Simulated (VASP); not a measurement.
# InAs (F-43m) in VASP: further runs

The runs below take InAs through single point, with PBEsol, r2SCAN.

Program: VASP 6.6.1. These are calculated values, not measurements. Logs are shortened: lines on timing, memory, paths and dates and some standing lists are left out, and cuts for length are marked.

### Step 1. The cell of the first run

It takes space group F-43m (No. 216, cubic). The conventional cell has a = 6.048 Å, b = 6.048 Å, c = 6.048 Å, α = 90.00°, β = 90.00°, γ = 90.00°. In (site symmetry -43m) has 4 As at 2.62 Å within 3.5 Å. Within 3.5 Å of As (site symmetry -43m) lie 4 In at 2.62 Å.

### Step 2. Single point, PBEsol

Contents of INCAR:

```
SYSTEM = InAs
ALGO = Normal ; EDIFF = 1E-6
ENCUT = 500 ; GGA = PS
GGA_COMPAT = .FALSE. ; ISIF = 2
ISMEAR = -1 ; LASPH = .TRUE.
LCHARG = .FALSE. ; LREAL = .FALSE.
LWAVE = .FALSE. ; NBANDS = 16
NELM = 120 ; PREC = Accurate
SIGMA = 0.08
```

Contents of KPOINTS:

```
k-points
0
G
  10 10 10
  0 0 0
```

Contents of POSCAR:

```
InAs
1.0
    0.0000000000      3.0240000000      3.0240000000
    3.0240000000      0.0000000000      3.0240000000
    3.0240000000      3.0240000000      0.0000000000
In As
1 1
Direct
    0.0000000000      0.0000000000      0.0000000000
    0.7500000000      0.7500000000      0.7500000000
```

Potentials or basis: VASP PAW PBE potentials, release 64 (In_d, As).

On the command line:

```sh
> cat potpaw_PBE.64/In_d/POTCAR potpaw_PBE.64/As/POTCAR > POTCAR
> mpirun -np 1 vasp_std > vasp.out
```

OUTCAR:

```text
SYSTEM = InAs
   EDIFF = 1E-6
   ENCUT = 500
   GGA = PS
   ISIF = 2
   ISMEAR = -1
   LASPH = .TRUE.
   LREAL = .FALSE.
   NELM = 120
   PREC = Accurate

 ion  position               nearest neighbor table
   1  0.000  0.000  0.000-   2 2.62   2 2.62   2 2.62   2 2.62
   2  0.750  0.750  0.750-   1 2.62   1 2.62   1 2.62   1 2.62

  LATTYP: Found a face centered cubic cell.
 ALAT       =     6.0480000000

  Lattice vectors:

 A1 = (   0.0000000000,   3.0240000000,   3.0240000000)
 A2 = (   3.0240000000,   0.0000000000,   3.0240000000)
 A3 = (   3.0240000000,   3.0240000000,   0.0000000000)

Analysis of symmetry for initial positions (statically):
=====================================================================
 Subroutine PRICEL returns:
 Original cell was already a primitive cell.

 Routine SETGRP: Setting up the symmetry group for a
 face centered cubic supercell.

 Subroutine GETGRP returns: Found 24 space group operations
 (whereof 24 operations were pure point group operations)
 out of a pool of 48 trial point group operations.

The static configuration has the point symmetry T_d .

Analysis of symmetry for dynamics (positions and initial velocities):
=====================================================================
 Subroutine PRICEL returns:
 Original cell was already a primitive cell.

 Routine SETGRP: Setting up the symmetry group for a
 face centered cubic supercell.

 Subroutine GETGRP returns: Found 24 space group operations
 (whereof 24 operations were pure point group operations)
 out of a pool of 48 trial point group operations.

The dynamic configuration has the point symmetry T_d .

 Subroutine INISYM returns: Found 24 space group operations
 (whereof 24 operations are pure point group operations),
 and found     1 'primitive' translations

----------------------------------------------------------------------------------------

                                     Primitive cell

  volume of cell :      55.3064

  direct lattice vectors                    reciprocal lattice vectors
     0.000000000  3.024000000  3.024000000    -0.165343915  0.165343915  0.165343915
     3.024000000  0.000000000  3.024000000     0.165343915 -0.165343915  0.165343915
     3.024000000  3.024000000  0.000000000     0.165343915  0.165343915 -0.165343915

  length of vectors
     4.276581813  4.276581813  4.276581813     0.286384062  0.286384062  0.286384062

  position of ions in fractional coordinates (direct lattice)
     0.000000000  0.000000000  0.000000000
     0.750000000  0.750000000  0.750000000

  ion indices of the primitive-cell ions
   primitive index   ion index
                 1           1
                 2           2

----------------------------------------------------------------------------------------

 KPOINTS: k-points

Automatic generation of k-mesh.
 Grid dimensions read from file:
 generate k-points for:   10   10   10

 Generating k-lattice:

  Cartesian coordinates                     Fractional coordinates (reciprocal lattice)
    -0.016534392  0.016534392  0.016534392     0.100000000  0.000000000  0.000000000
     0.016534392 -0.016534392  0.016534392     0.000000000  0.100000000  0.000000000
     0.016534392  0.016534392 -0.016534392     0.000000000  0.000000000  0.100000000

  Length of vectors
     0.028638406  0.028638406  0.028638406

  Shift w.r.t. Gamma in fractional coordinates (k-lattice)
     0.000000000  0.000000000  0.000000000

 Subroutine IBZKPT returns following result:
 ===========================================

 Found     47 irreducible k-points:

 Following reciprocal coordinates:
            Coordinates               Weight
  0.000000  0.000000  0.000000      1.000000
  0.100000  0.000000  0.000000      8.000000
  0.200000  0.000000  0.000000      8.000000
  0.300000  0.000000  0.000000      8.000000
  0.400000  0.000000  0.000000      8.000000
  0.500000  0.000000  0.000000      4.000000
[... 16 lines left out ...]
  0.300000  0.300000  0.000000      6.000000
  0.400000  0.300000  0.000000     24.000000
 [... further k-points ...]
   k-points           NKPTS =     47   k-points in BZ     NKDIM =     47   number of bands    NBANDS=     16
   number of dos      NEDOS =    301   number of ions     NIONS =      2
   total plane-waves  NPLWV =  32768
   dimension x,y,z NGX =    32 NGY =   32 NGZ =   32
   dimension x,y,z NGXF=    64 NGYF=   64 NGZF=   64
   ions per type =               1   1
   NGX,Y,Z   is equivalent  to a cutoff of  12.44, 12.44, 12.44 a.u.
   NGXF,Y,Z  is equivalent  to a cutoff of  24.88, 24.88, 24.88 a.u.
 SYSTEM =  InAs
   PREC   = accura    normal or accurate (medium, high low for compatibility)
   ISTART =      0    job   : 0-new  1-cont  2-samecut
   ICHARG =      2    charge: 1-file 2-atom 10-const
   ISPIN  =      1    spin polarized calculation?
   LNONCOLLINEAR =      F non collinear calculations
   LSORBIT =      F    spin-orbit coupling
   LASPH  =      T    aspherical Exc in radial PAW
   ENCUT  =  500.0 eV  36.75 Ry    6.06 a.u.   7.80  7.80  7.80*2*pi/ulx,y,z
   NELM   =    120;   NELMIN=  2; NELMDL= -5     # of ELM steps
   EDIFF  = 0.1E-05   stopping-criterion for ELM
   LREAL  =      F    real-space projection
   EDIFFG = 0.1E-04   stopping-criterion for IOM
   NSW    =      0    number of steps for IOM
   IBRION =     -1    ionic relax: 0-MD 1-quasi-New 2-CG
   NFREE  =      0    steps in history (QN), initial steepest desc. (CG)
   ISIF   =      2    stress and relaxation
   ISYM   =      2    0-nonsym 1-usesym 2-fastsym
   POTIM  = 0.5000    time-step for ionic-motion
   TEBEG  =    0.0;   TEEND  =   0.0 temperature during run
   PSTRESS=    0.0 pullay stress
   NELECT =      18.0000    total number of electrons
   NUPDOWN=      -1.0000    fix difference up-down
   EMIN   =  10.00;   EMAX   =-10.00  energy-range for DOS
   EFERMI =   0.00;   METHOD = LEGACY
   ISMEAR =    -1;   SIGMA  =   0.08  broadening in eV -4-tet -1-fermi 0-gaus
   EFERMI_NEDOS =   21; number of points for ismear=-14 and -15
   IALGO  =     38    algorithm
   IMIX   =      4    mixing-type and parameters
     AMIX     =   0.40;   BMIX     =  1.00
     AMIX_MAG =   1.60;   BMIX_MAG =  1.00
  volume/ion in A,a.u.               =      27.65       186.61
  Fermi-wavevector in a.u.,A,eV,Ry     =   1.126092  2.128005 17.253320  1.268083
  Thomas-Fermi vector in A             =   2.262772
   LORBIT       =      0    0 simple, 1 ext, 2 COOP (PROOUT), +10 PAW based schemes
   GGA     = PS    functional components
   LHFCALC =     F    Hartree Fock is set to
   AEXX    =    0.0000 exact exchange contribution
   IVDW    =     0    specifies the selected vdW correction
   LEPSILON=     F    determine dielectric tensor
   LRPA    =     F    only Hartree local field effects (RPA)
 non-spin polarized calculation
  energy-cutoff  :      500.00
  volume of cell :       55.31
 maximum number of plane-waves:      1422
   NGX = 15   NGY = 15   NGZ = 15

 number of electron      17.9999990 magnetization

 Free energy of the ion-electron system (eV)
  ---------------------------------------------------
  ext. energy  EPLUGINS =         0.00000000
  ---------------------------------------------------
  free energy    TOTEN  =        -8.48564194 eV

  energy without entropy =       -8.48493272  energy(sigma->0) =       -8.48528733

 E-fermi :   4.5329     XC(G=0):  -9.2823

 val. band max:        4.3677419176   @ k =   0.0000   0.0000   0.0000
 cond. band min:       5.2408587925   @ k =   0.5000   0.0000   0.0000
 fundamental gap:      0.8731168748
 Fermi energy:         4.5328874075

 k-point     1 :       0.0000    0.0000    0.0000
  band No.  band energies     occupation
      1      -9.9638      2.00000
      2      -9.9638      2.00000
      3      -9.9638      2.00000
      4      -9.8360      2.00000
      5      -9.8360      2.00000
      6      -7.5195      2.00000
[... 8 lines left out ...]
     15      14.0328      0.00000
     16      14.0328      0.00000

 k-point     2 :       0.1000    0.0000    0.0000
  band No.  band energies     occupation
      1      -9.9776      2.00000
      2      -9.9599      2.00000
      3      -9.9599      2.00000
      4      -9.8362      2.00000
      5      -9.8362      2.00000
      6      -7.4144      2.00000
[... 8 lines left out ...]
     15      13.2875      0.00000
     16      13.2875      0.00000

 k-point     3 :       0.2000    0.0000    0.0000
  band No.  band energies     occupation
      1     -10.0118      2.00000
      2      -9.9504      2.00000
      3      -9.9504      2.00000
      4      -9.8357      2.00000
      5      -9.8357      2.00000
      6      -7.1163      2.00000
[... 8 lines left out ...]
     15      12.8243      0.00000
     16      12.8243      0.00000

 k-point     4 :       0.3000    0.0000    0.0000
  band No.  band energies     occupation
      1     -10.0510      2.00000
      2      -9.9403      2.00000
      3      -9.9403      2.00000
      4      -9.8334      2.00000
      5      -9.8334      2.00000
      6      -6.6819      2.00000
[... 8 lines left out ...]
     15      13.1173      0.00000
     16      13.1173      0.00000
[... 324 lines left out ...]
 k-point    22 :      -0.2000    0.2000    0.0000
  band No.  band energies     occupation
      1     -10.0631      2.00000
      2      -9.9344      2.00000
      3      -9.9316      2.00000
      4      -9.8403      2.00000
      5      -9.8312      2.00000
      6      -6.5346      2.00000
[... 8 lines left out ...]
     15      14.0924      0.00000
     16      14.8640      0.00000

 k-point    23 :       0.3000    0.3000    0.0000
  band No.  band energies     occupation
      1     -10.0955      2.00000
      2      -9.9105      2.00000
      3      -9.9105      2.00000
      4      -9.8605      2.00000
      5      -9.8209      2.00000
      6      -6.4031      2.00000
[... 8 lines left out ...]
     15      14.9585      0.00000
     16      16.1326      0.00000

 k-point    24 :       0.4000    0.3000    0.0000
  band No.  band energies     occupation
      1     -10.1164      2.00000
      2      -9.9030      2.00000
      3      -9.9005      2.00000
      4      -9.8633      2.00000
      5      -9.8186      2.00000
      6      -6.0499      2.00000
[... 8 lines left out ...]
     15      15.4293      0.00000
     16      16.3294      0.00000

 [... further k-points ...]

------------------------ aborting loop because EDIFF is reached ----------------------------------------

  FORCE on cell =-STRESS in cart. coord.  units (eV):
  Direction    XX          YY          ZZ          XY          YZ          ZX
  --------------------------------------------------------------------------------------
  -------------------------------------------------------------------------------------
  Total        0.4227510      0.4227510      0.4227510      0.0000000      0.0000000     -0.0000000
  in kB       12.2467216     12.2467216     12.2467216      0.0000000      0.0000000     -0.0000000
  external PRESSURE =      12.2467216 kB  Pullay stress =       0.0000000 kB

 VOLUME and BASIS-vectors are now :
 -----------------------------------------------------------------------------
  energy-cutoff  :      500.00
  volume of cell :       55.31
      direct lattice vectors                 reciprocal lattice vectors
     0.000000000  3.024000000  3.024000000    -0.165343915  0.165343915  0.165343915
     3.024000000  0.000000000  3.024000000     0.165343915 -0.165343915  0.165343915
     3.024000000  3.024000000  0.000000000     0.165343915  0.165343915 -0.165343915

 POSITION                                       TOTAL-FORCE (eV/Angst)
 -----------------------------------------------------------------------------------
      0.00000      0.00000      0.00000        -0.000000     -0.000000     -0.000000
      4.53600      4.53600      4.53600         0.000000      0.000000      0.000000
 -----------------------------------------------------------------------------------
    total drift:                                0.000000      0.000000      0.000000

  FREE ENERGIE OF THE ION-ELECTRON SYSTEM (eV)
  ---------------------------------------------------
  free  energy   TOTEN  =        -8.4856419391 eV

  energy  without entropy=       -8.4849327162  energy(sigma->0) =       -8.48528733
```

It took 23 s on 1 thread of Intel Xeon Platinum 8488C (Sapphire Rapids), shared host; peak memory 0.19 GiB.

Results:

| Item | Value |
| --- | --- |
| Free energy | -8.4856 eV |
| Pressure | 1.2 GPa |
| Band gap on the k mesh | zero (filled and empty bands touch) |

Caveat: semilocal functionals underestimate gaps, and a narrow one can read as zero; the PAW data sets were made with another functional, which shifts forces and pressure a little; spin-orbit coupling is left out, which moves the levels of the heavy elements.

(Continued in part 2 of 2.)

The gap in the log of VASP goes by the Fermi energy; the results here count the filled bands.